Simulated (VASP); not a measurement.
Wanted: the native input for a VASP 6.6.1 run.

```yaml
Task: single point
Functional: HSE06
Potentials_or_basis: VASP PAW PBE potentials, release 64 (Hf_pv, O)
Cutoff: 520 eV
k_mesh: 6 × 6 × 1
Occupations: gaussian, width 0.01 eV
Spin: no spin polarisation
Dipole_correction: yes
Grid_for_exact_exchange_PRECFOCK: Normal
Further_INCAR_settings: ALGO = Normal; EDIFF = 1e-06; NBANDS = 18
Share_of_exact_exchange: 0.25
Screening_parameter: 0.2079 1/Å
```

System: HfO2, a slab with vacuum.

```
Hf O
1.0
     3.28061    0.00000    0.00000
    -1.64030    2.84109    0.00000
     0.00000    0.00000   29.27600
Hf O
1 2
Direct
  0.00000 0.00000 0.30742
  0.33333 0.66667 0.33943
  0.66667 0.33333 0.27540
```

This cell differs from its parent crystal: strain +1.5%.

These files were run (other wordings do the same):

POSCAR

```
HfO2
1.0
    3.2806098891      0.0000000000      0.0000000000
   -1.6403049446      2.8410915039      0.0000000000
    0.0000000000      0.0000000000     29.2760023432
Hf O
1 2
Direct
    0.0000000000      0.0000000000      0.3074190217
    0.3333333333      0.6666666667      0.3394338711
    0.6666666667      0.3333333333      0.2754041723
```

INCAR.step1

```
SYSTEM = HfO2
PREC = Accurate
ENCUT = 520
EDIFF = 1E-5
ISMEAR = 0
SIGMA = 0.01
LREAL = .False.
LASPH = .True.
NELM = 120
ALGO = Normal
ISIF = 2
LWAVE = .True.
LCHARG = .False.
LDIPOL = .True.
IDIPOL = 3
DIPOL = 0.5 0.5 0.307
GGA = PE
NBANDS = 18
GGA_COMPAT = .False.
NELMDL = -8
```

INCAR.step2

```
SYSTEM = HfO2
PREC = Accurate
ENCUT = 520
EDIFF = 1E-6
ISMEAR = 0
SIGMA = 0.01
LREAL = .False.
LASPH = .True.
NELM = 120
ALGO = Normal
ISIF = 2
LWAVE = .False.
LCHARG = .False.
LDIPOL = .True.
IDIPOL = 3
DIPOL = 0.5 0.5 0.307
GGA = PE
LHFCALC = .True.
HFSCREEN = 0.2079
PRECFOCK = Normal
ISTART = 1
NBANDS = 18
GGA_COMPAT = .False.
```

KPOINTS

```
Automatic mesh
0
Gamma
  6 6 1
  0 0 0
```

Potentials or basis: VASP PAW PBE potentials, release 64 (Hf_pv, O).

The run is started by

```bash
$ cat potpaw_PBE.64/Hf_pv/POTCAR potpaw_PBE.64/O/POTCAR > POTCAR
$ cp INCAR.step1 INCAR
$ mpirun -np 1 vasp_std > vasp.out
$ cp INCAR.step2 INCAR
$ mpirun -np 1 vasp_std > vasp.out
```

It gave:

The largest force is 0.321 eV/Å and the band gap on the k mesh is 6.50 eV (least direct gap 6.75 eV).

Caveat: the cell differs from its parent crystal (strain +1.5%); the PAW data sets were made with another functional, which shifts forces and pressure a little; spin-orbit coupling is left out, which moves the levels of the heavy elements.

Wall time 22 min on 1 thread of Intel Xeon 8259CL, on a shared host, peak memory 0.52 GiB.
